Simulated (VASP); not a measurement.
# In2Bi (P6/mmm) in VASP: further runs, part 2 of 2

VASP 6.6.1. The steps go on from the part before.

### Step 3. Single point, LDA

This run uses another cell than the first one, of 31.89 Å³/atom.

The input, INCAR:

```
SYSTEM = In2Bi
PREC = Accurate
ENCUT = 520
EDIFF = 1E-7
ISMEAR = 1
SIGMA = 0.1
LREAL = .FALSE.
LASPH = .TRUE.
NELM = 80
ALGO = Normal
ISIF = 2
LWAVE = .FALSE.
LCHARG = .TRUE.
LELF = .TRUE.
LVHAR = .TRUE.
NBANDS = 28
```

The input, KPOINTS:

```
Automatic mesh
0
G
  6 6 9
  0 0 0
```

The input, POSCAR:

```
In2Bi
1.0
    5.7223745931      0.0000000000      0.0000000000
   -2.8611872965      4.9557217676      0.0000000000
    0.0000000000      0.0000000000      3.3732921598
In Bi
2 1
Direct
    0.6666666667      0.3333333333      0.5000000000
    0.3333333333      0.6666666667      0.5000000000
    0.0000000000      0.0000000000      0.0000000000
```

Potentials or basis: VASP PAW LDA potentials, release 64 (In_d, Bi_d).

Command:

```bash
$ cat potpaw_LDA.64/In_d/POTCAR potpaw_LDA.64/Bi_d/POTCAR > POTCAR
$ mpirun -np 1 vasp_std > vasp.out
```

OUTCAR:

```text
SYSTEM = In2Bi
   PREC = Accurate
   ENCUT = 520
   EDIFF = 1E-7
   ISMEAR = 1
   LREAL = .FALSE.
   LASPH = .TRUE.
   NELM = 80
   ISIF = 2

 ion  position               nearest neighbor table
   1  0.667  0.333  0.500-   2 3.30   2 3.30   2 3.30   3 3.71   3 3.71   3 3.71   3 3.71   3 3.71
                             3 3.71
   2  0.333  0.667  0.500-   1 3.30   1 3.30   1 3.30   3 3.71   3 3.71   3 3.71   3 3.71   3 3.71
                             3 3.71
   3  0.000  0.000  0.000-   1 3.71   2 3.71   1 3.71   2 3.71   2 3.71   2 3.71   1 3.71   1 3.71
                             1 3.71   1 3.71   2 3.71   2 3.71

  LATTYP: Found a hexagonal cell.
 ALAT       =     5.7223745931
 C/A-ratio  =     0.5894916708

  Lattice vectors:

 A1 = (   5.7223745931,   0.0000000000,   0.0000000000)
 A2 = (  -2.8611872965,   4.9557217676,   0.0000000000)
 A3 = (   0.0000000000,   0.0000000000,   3.3732921598)

Analysis of symmetry for initial positions (statically):
=====================================================================
 Subroutine PRICEL returns:
 Original cell was already a primitive cell.

 Routine SETGRP: Setting up the symmetry group for a
 hexagonal supercell.

 Subroutine GETGRP returns: Found 24 space group operations
 (whereof 24 operations were pure point group operations)
 out of a pool of 24 trial point group operations.

The static configuration has the point symmetry D_6h.

Analysis of symmetry for dynamics (positions and initial velocities):
=====================================================================
 Subroutine PRICEL returns:
 Original cell was already a primitive cell.

 Routine SETGRP: Setting up the symmetry group for a
 hexagonal supercell.

 Subroutine GETGRP returns: Found 24 space group operations
 (whereof 24 operations were pure point group operations)
 out of a pool of 24 trial point group operations.

The dynamic configuration has the point symmetry D_6h.

 Subroutine INISYM returns: Found 24 space group operations
 (whereof 24 operations are pure point group operations),
 and found     1 'primitive' translations

----------------------------------------------------------------------------------------

                                     Primitive cell

  volume of cell :      95.6615

  direct lattice vectors                    reciprocal lattice vectors
     5.722374593  0.000000000  0.000000000     0.174752628  0.100893477  0.000000000
    -2.861187296  4.955721768  0.000000000     0.000000000  0.201786954  0.000000000
     0.000000000  0.000000000  3.373292160     0.000000000  0.000000000  0.296446306

  length of vectors
     5.722374593  5.722374593  3.373292160     0.201786954  0.201786954  0.296446306

  position of ions in fractional coordinates (direct lattice)
     0.666666667  0.333333333  0.500000000
     0.333333333  0.666666667  0.500000000
     0.000000000  0.000000000  0.000000000

  ion indices of the primitive-cell ions
   primitive index   ion index
                 1           1
                 2           2
                 3           3

----------------------------------------------------------------------------------------

 KPOINTS: Automatic mesh

Automatic generation of k-mesh.
 Grid dimensions read from file:
 generate k-points for:    6    6    9

 Generating k-lattice:

  Cartesian coordinates                     Fractional coordinates (reciprocal lattice)
     0.029125438  0.016815579  0.000000000     0.166666667  0.000000000  0.000000000
     0.000000000  0.033631159  0.000000000     0.000000000  0.166666667  0.000000000
     0.000000000  0.000000000  0.032938478     0.000000000  0.000000000  0.111111111

  Length of vectors
     0.033631159  0.033631159  0.032938478

  Shift w.r.t. Gamma in fractional coordinates (k-lattice)
     0.000000000  0.000000000  0.000000000

 Subroutine IBZKPT returns following result:
 ===========================================

 Found     35 irreducible k-points:

 Following reciprocal coordinates:
            Coordinates               Weight
  0.000000  0.000000  0.000000      1.000000
  0.166667  0.000000  0.000000      6.000000
  0.333333 -0.000000  0.000000      6.000000
  0.500000  0.000000  0.000000      3.000000
  0.166667  0.166667  0.000000      6.000000
  0.333333  0.166667  0.000000     12.000000
[... 16 lines left out ...]
  0.166667  0.000000  0.333333     12.000000
  0.333333 -0.000000  0.333333     12.000000
 [... further k-points ...]
   k-points           NKPTS =     35   k-points in BZ     NKDIM =     35   number of bands    NBANDS=     28
   number of dos      NEDOS =    301   number of ions     NIONS =      3
   total plane-waves  NPLWV =  64512
   dimension x,y,z NGX =    48 NGY =   48 NGZ =   28
   dimension x,y,z NGXF=    96 NGYF=   96 NGZF=   56
   ions per type =               2   1
   NGX,Y,Z   is equivalent  to a cutoff of  13.94, 13.94, 13.80 a.u.
   NGXF,Y,Z  is equivalent  to a cutoff of  27.89, 27.89, 27.60 a.u.
 SYSTEM =  In2Bi
   PREC   = accura    normal or accurate (medium, high low for compatibility)
   ISTART =      0    job   : 0-new  1-cont  2-samecut
   ICHARG =      2    charge: 1-file 2-atom 10-const
   ISPIN  =      1    spin polarized calculation?
   LNONCOLLINEAR =      F non collinear calculations
   LSORBIT =      F    spin-orbit coupling
   LASPH  =      T    aspherical Exc in radial PAW
   ENCUT  =  520.0 eV  38.22 Ry    6.18 a.u.  10.64 10.64  6.27*2*pi/ulx,y,z
   NELM   =     80;   NELMIN=  2; NELMDL= -5     # of ELM steps
   EDIFF  = 0.1E-06   stopping-criterion for ELM
   LREAL  =      F    real-space projection
   EDIFFG = 0.1E-05   stopping-criterion for IOM
   NSW    =      0    number of steps for IOM
   IBRION =     -1    ionic relax: 0-MD 1-quasi-New 2-CG
   NFREE  =      0    steps in history (QN), initial steepest desc. (CG)
   ISIF   =      2    stress and relaxation
   ISYM   =      2    0-nonsym 1-usesym 2-fastsym
   POTIM  = 0.5000    time-step for ionic-motion
   TEBEG  =    0.0;   TEEND  =   0.0 temperature during run
   PSTRESS=    0.0 pullay stress
   NELECT =      41.0000    total number of electrons
   NUPDOWN=      -1.0000    fix difference up-down
   EMIN   =  10.00;   EMAX   =-10.00  energy-range for DOS
   EFERMI =   0.00;   METHOD = LEGACY
   ISMEAR =     1;   SIGMA  =   0.10  broadening in eV -4-tet -1-fermi 0-gaus
   EFERMI_NEDOS =   21; number of points for ismear=-14 and -15
   IALGO  =     38    algorithm
   IMIX   =      4    mixing-type and parameters
     AMIX     =   0.40;   BMIX     =  1.00
     AMIX_MAG =   1.60;   BMIX_MAG =  1.00
  volume/ion in A,a.u.               =      31.89       215.19
  Fermi-wavevector in a.u.,A,eV,Ry     =   1.234309  2.332505 20.728715  1.523518
  Thomas-Fermi vector in A             =   2.369004
   LORBIT       =      0    0 simple, 1 ext, 2 COOP (PROOUT), +10 PAW based schemes
   GGA     = CA    functional components
   LHFCALC =     F    Hartree Fock is set to
   AEXX    =    0.0000 exact exchange contribution
   IVDW    =     0    specifies the selected vdW correction
   LEPSILON=     F    determine dielectric tensor
   LRPA    =     F    only Hartree local field effects (RPA)
 non-spin polarized calculation
 Methfessel and Paxton  Order N= 1 SIGMA  =   0.10
  energy-cutoff  :      520.00
  volume of cell :       95.66
 maximum number of plane-waves:      2617
 NGX is ok and might be reduce to    48

 number of electron      40.9999991 magnetization

 Free energy of the ion-electron system (eV)
  ---------------------------------------------------
  ext. energy  EPLUGINS =         0.00000000
  ---------------------------------------------------
  free energy    TOTEN  =       -10.52810294 eV

  energy without entropy =      -10.52820693  energy(sigma->0) =      -10.52813761

 E-fermi :   5.7573     XC(G=0):  -9.8818

 val. band max:        5.7359830631   @ k =   0.1667   0.0000   0.2222
 cond. band min:       5.8020551750   @ k =   0.3333   0.3333   0.2222
 fundamental gap:      0.0660721119
 Fermi energy:         5.7573284514

 k-point     1 :       0.0000    0.0000    0.0000
  band No.  band energies     occupation
      1     -16.8509      2.00000
      2     -16.7104      2.00000
      3     -16.7104      2.00000
      4     -16.6978      2.00000
      5     -16.6978      2.00000
      6      -8.7514      2.00000
[... 20 lines left out ...]
     27      13.2606      0.00000
[... 691 lines left out ...]
      6      -8.6262      2.00000
[... 20 lines left out ...]
     27      10.9748      0.00000
     28      13.1505      0.00000

 [... further k-points ...]

------------------------ aborting loop because EDIFF is reached ----------------------------------------

  FORCE on cell =-STRESS in cart. coord.  units (eV):
  Direction    XX          YY          ZZ          XY          YZ          ZX
  --------------------------------------------------------------------------------------
  -------------------------------------------------------------------------------------
  Total       -3.3670839     -3.3670839     -2.5913457     -0.0000000      0.0000000      0.0000000
  in kB      -56.3932807    -56.3932807    -43.4009047     -0.0000000      0.0000000      0.0000000
  external PRESSURE =     -52.0624887 kB  Pullay stress =       0.0000000 kB

 VOLUME and BASIS-vectors are now :
 -----------------------------------------------------------------------------
  energy-cutoff  :      520.00
  volume of cell :       95.66
      direct lattice vectors                 reciprocal lattice vectors
     5.722374593  0.000000000  0.000000000     0.174752628  0.100893477  0.000000000
    -2.861187296  4.955721768  0.000000000     0.000000000  0.201786954  0.000000000
     0.000000000  0.000000000  3.373292160     0.000000000  0.000000000  0.296446306

 POSITION                                       TOTAL-FORCE (eV/Angst)
 -----------------------------------------------------------------------------------
      2.86119      1.65191      1.68665        -0.000000      0.000000     -0.000000
     -0.00000      3.30381      1.68665         0.000000      0.000000      0.000000
      0.00000      0.00000      0.00000         0.000000      0.000000      0.000000
 -----------------------------------------------------------------------------------
    total drift:                               -0.000000      0.000000     -0.000000

  FREE ENERGIE OF THE ION-ELECTRON SYSTEM (eV)
  ---------------------------------------------------
  free  energy   TOTEN  =       -10.5281029433 eV

  energy  without entropy=      -10.5282069349  energy(sigma->0) =      -10.52813761
```

stdout:

```text
POSCAR found type information on POSCAR InBi
 POSCAR found :  2 types and       3 ions
 scaLAPACK will be used
 LDA part: xc-table for (Slater(with rela. corr.)+CA(PZ))
 , standard interpolation
 POSCAR, INCAR and KPOINTS ok, starting setup
 FFT: planning ... GRIDC
 FFT: planning ... GRID_SOFT
 FFT: planning ... GRID
 WAVECAR not read
 entering main loop
```

Wall time 70 s (1 thread of Oxide Virtual Turin-like, shared host); peak memory 0.21 GiB.

Results:

- Free energy: -10.5281 eV
- Pressure: -5.2 GPa
- Band gap on the k mesh: zero (an odd number of electrons rules out a gap without spin polarisation)

Levels at points of the mesh, in eV from the Fermi level:
```
           k point  band 19  band 20  band 21  band 22  band 23  band 24
(0.00, 0.00, 0.00)    -2.09    -2.09    -0.86    -0.86     3.37     7.36
(0.50, 0.00, 0.00)    -3.30     0.91     1.57     2.70     3.93     4.02
```

Caveat: the cell stands under tension; spin-orbit coupling is left out, which moves the levels of the heavy elements.

The gap in the log of VASP goes by the Fermi energy; the results here count the filled bands.